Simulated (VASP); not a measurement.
Mg32S31 (a cell with a defect), 63 atoms in the cell. The cell holds a defect, 63 atoms: a = 10.364 Å, b = 10.364 Å, c = 10.364 Å, α = 90.00°, β = 90.00°, γ = 90.00°. 

- Program: VASP 6.6.1
- Task: relaxation of the atoms
- Functional: PBEsol
- Potentials or basis: VASP PAW PBE potentials, release 64 (S, Mg)
- Cutoff: 450 eV
- k mesh: 1 × 1 × 1, shifted
- Occupations: fermi-dirac, width 0.05 eV
- Spin: no spin polarisation
- Dipole correction: no
- Charge: 2
- Further INCAR settings: LREAL = Auto; ALGO = Normal; EDIFF = 1e-07; ISYM = -1; IBRION = 2; EDIFFG = -0.03; NSW = 100; NELECT = 248.0

Potentials or basis: VASP PAW PBE potentials, release 64 (S, Mg).

Launch:

```sh
$ cat potpaw_PBE.64/S/POTCAR potpaw_PBE.64/Mg/POTCAR > POTCAR
$ mpirun -np 4 vasp_std > vasp.out
```

Hardware: 4 MPI ranks on Intel(R) Xeon(R) Platinum 8259CL CPU @ 2.50GHz (Skylake/Cascade Lake), on a shared host.

Problem. How long does it take, and how much memory?

Solution. Run time: 18 min on 4 MPI ranks on Intel(R) Xeon(R) Platinum 8259CL CPU @ 2.50GHz (Skylake/Cascade Lake), on a shared host, peak memory 0.35 GiB a rank. Counts: scf iterations 123, k points 1, ion steps 11.
